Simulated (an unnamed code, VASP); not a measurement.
**One calculation of AlGa2As3, two programs**

File INCAR:

```
SYSTEM = AlGa2As3
PREC     = Accurate       ! precision mode
ENCUT    = 600            ! plane-wave cutoff, eV
EDIFF    = 1E-7           ! SCF threshold, eV
ISMEAR   = 0              ! smearing method
SIGMA    = 0.1            ! smearing width, eV
LREAL    = .FALSE.        ! projectors in reciprocal space
LASPH    = .TRUE.         ! aspherical terms in the spheres
NELM     = 100            ! most SCF steps
ALGO     = Normal         ! electronic algorithm
ISIF     = 3              ! what is computed and relaxed
LWAVE    = .FALSE.        ! write WAVECAR
LCHARG   = .FALSE.        ! write CHGCAR
GGA      = PE             ! functional
IBRION   = 2              ! ionic algorithm
NSW      = 90             ! ionic steps
EDIFFG   = -0.04          ! ionic threshold
```

The input KPOINTS:

```
Automatic mesh
0
G
  3 3 6
  0 0 0
```

POSCAR

```
AlGa2As3
1.0
    6.1989793300      0.0000000000      0.0000000000
   -3.0994896700      5.3684735800      0.0000000000
    0.0000000000      0.0000000000      3.5667792900
Al Ga As
1 2 3
Direct
    0.0000000000      0.0000000000      0.5000000000
    0.3333333300      0.6666666700      0.5000000000
    0.6666666700      0.3333333300      0.5000000000
    0.0000000000      0.5000000000      0.0000000000
    0.5000000000      0.0000000000      0.0000000000
    0.5000000000      0.5000000000      0.0000000000
```

Input for the unnamed code:

```yaml
crystal:
  lattice:
    - [6.19897933, 0.0, 0.0]
    - [-3.09948967, 5.36847358, 0.0]
    - [0.0, 0.0, 3.56677929]
  atoms:
    - { symbol: Al, position: [0.0, 0.0, 0.5] }
    - { symbol: Ga, position: [0.33333333, 0.66666667, 0.5] }
    - { symbol: Ga, position: [0.66666667, 0.33333333, 0.5] }
    - { symbol: As, position: [0.0, 0.5, 0.0] }
    - { symbol: As, position: [0.5, 0.0, 0.0] }
    - { symbol: As, position: [0.5, 0.5, 0.0] }
basis:
  ecutwfc: 420
kpoints:
  mp_grid: { grid: [3, 3, 6] }
hamiltonian:
  xc: pbe
scf:
  occupations: { method: gaussian, width: 0.1 }
  lower_state_search: "off"
output:
  forces: true
  stress: true
  eigenvalues: true
relax:
  adjacent_minimum: "off"
  f_tol: 0.04
  max_steps: 70
  cell: { stress_tol: 0.4 }
```

Change from the starting cell: species swapped into the SmB2Ir3 type (P6/mmm, No. 191).

Alike in both runs: task relaxation of cell and atoms; functional PBE; k mesh 3 × 3 × 6; occupations gaussian, width 0.1 eV; no spin polarisation.

|  | VASP | unnamed code |
| --- | --- | --- |
| version | VASP 6.6.1 | unnamed code |
| potentials or method | VASP PAW PBE potentials, release 64 (Al, Ga_d, As), cutoff 600 eV | scalar-relativistic, plane waves, PAW |
| valence electrons in the cell | 44 | 74 |

|  | VASP | unnamed code | unnamed code less VASP |
| --- | --- | --- | --- |
| gap on the k mesh at the Fermi level, each at its own relaxed structure (eV) | none | none | - |
| relaxed volume (Å³/atom) | 23.08 | 22.98 | -0.105 |
| relaxed length of the cell vector where the two differ most in proportion (Å) | 3.675 | 3.664 | -0.0109 |

A gap of «none» marks a metal or a gap that the smearing closes. VASP's potentials hold 44 valence electrons a cell and the unnamed code's 74, so a difference there can come from the potentials and not from the codes.

The k mesh is coarse, so the values compare programs but aren't converged. Noted on VASP's run: the volume moved by over 15 %.

Time and hardware:

- unnamed code: 43 s of wall time on 1 thread of an AMD EPYC (Zen 3), started by `dft run input.yaml --threads 1 --pin off --max-ram 2560MiB --backend cpu --events-out ev --progress --plain --runs-dir out`.

Each time is that of a single run on a shared host, so it is rough. The unnamed code's time covers its whole relaxation, of 5 steps. The unnamed code was a development build.
